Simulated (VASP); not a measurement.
Wanted: the native input for a VASP 6.6.1 run.

```yaml
Task: relaxation of cell and atoms
Functional: PBE
Potentials_or_basis: VASP PAW PBE potentials, release 64 (Zn, S)
Cutoff: 600 eV
k_mesh: 4 × 4 × 4
Occupations: gaussian, width 0.1 eV
Spin: no spin polarisation
Dipole_correction: no
Further_INCAR_settings: ALGO = Normal; EDIFF = 1e-06; IBRION = 2; EDIFFG = -0.04; NSW = 90; ISIF = 3
```

The structure of ZnS3 lies in POSCAR:

```
ZnS3
1.0
    5.3425697953      0.0000000000      0.0000000000
    0.0000000000      6.9953920241      0.0000000000
   -2.6265072373      0.0000000000      5.0635327788
Zn S
2 6
Direct
    0.9066743806      0.7539932130      0.9085256543
    0.9066743806      0.2460067870      0.9085256543
    0.6209461724      0.0000000000      0.6009452228
    0.7146989608      0.5000000000      0.0429028682
    0.9896032300      0.0000000000      0.5486978893
    0.6058236321      0.5000000000      0.3435648543
    0.2521229982      0.0000000000      0.9682457512
    0.0007572728      0.5000000000      0.6777279894
```

One way to write it, as run:

INCAR

```
SYSTEM = ZnS3
  ALGO = Normal
  EDIFF = 1E-6
  EDIFFG = -0.04
  ENCUT = 600
  GGA = PE
  IBRION = 2
  ISIF = 3
  ISMEAR = 0
  LASPH = .TRUE.
  LCHARG = .FALSE.
  LREAL = .FALSE.
  LWAVE = .FALSE.
  NELM = 100
  NSW = 90
  PREC = Accurate
  SIGMA = 0.1
```

KPOINTS

```
k-points
0
G
  4 4 4
  0 0 0
```

Potentials or basis: VASP PAW PBE potentials, release 64 (Zn, S).

Launch:

```sh
$ cat potpaw_PBE.64/Zn/POTCAR potpaw_PBE.64/S/POTCAR > POTCAR
$ mpirun -np 1 vasp_std > vasp.out
```

It gave:

| Property | Result |
| --- | --- |
| Relaxed volume | 27.16 Å³/atom |
| Relaxed cell | a = 5.648 Å, b = 6.972 Å, c = 6.091 Å, α = 90.00°, β = 115.05°, γ = 90.00° |
| Space group after relaxing (to 0.1 Å) | Pm (No. 6) |
| Energy gained by relaxing | 14.4 meV/atom |
| Ionic steps | 42 |
| Pressure after relaxing | 0.0 GPa |
| Largest force after relaxing | 0.033 eV/Å |
| Band gap on the k mesh | 1.18 eV (least direct gap 1.41 eV) |

It took 61 min on 1 thread of Intel(R) Xeon(R) 6975P-C (Granite Rapids) (shared host), peak memory 0.48 GiB.
